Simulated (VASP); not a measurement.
The system is Rh.

```
CELL_PARAMETERS angstrom
2.53610 0.00000 0.00000
0.00000 2.53610 0.00000
0.00000 0.00000 2.53610
ATOMIC_POSITIONS crystal
Rh 0.00000 0.00000 0.00000
```

This isn't the form of Rh at room conditions, which is fcc.

Program: VASP 6.6.1. Alike in all runs: potentials or basis VASP PAW PBE potentials, release 64 (Rh_pv); cell as given; k mesh 14 × 14 × 14; smearing fermi-dirac 0.08 eV.

Task: Order these runs on this cell by their pressure, lowest first.
A. level PBE; spin non-collinear, zero start, SOC; cutoff (eV) 400
B. level PBEsol; spin off; cutoff (eV) 400
C. level r2SCAN; spin off; cutoff (eV) 550

Result: B (-9.3 GPa), C (-4.5 GPa), A (-0.8 GPa).

Caveats: the cell stands under tension (at least some runs); the PAW data sets were made with another functional, which shifts forces and pressure a little (at least some runs).

Cost: 3 timed runs behind this took 15 s to 1.8 min of wall time each, on one MPI rank of Intel Xeon 8481C. Of these: r2SCAN single point, 82 s. Launch command of the longest: `mpirun -np 1 vasp_ncl > vasp.out`. The hosts were shared, so the times are rough.
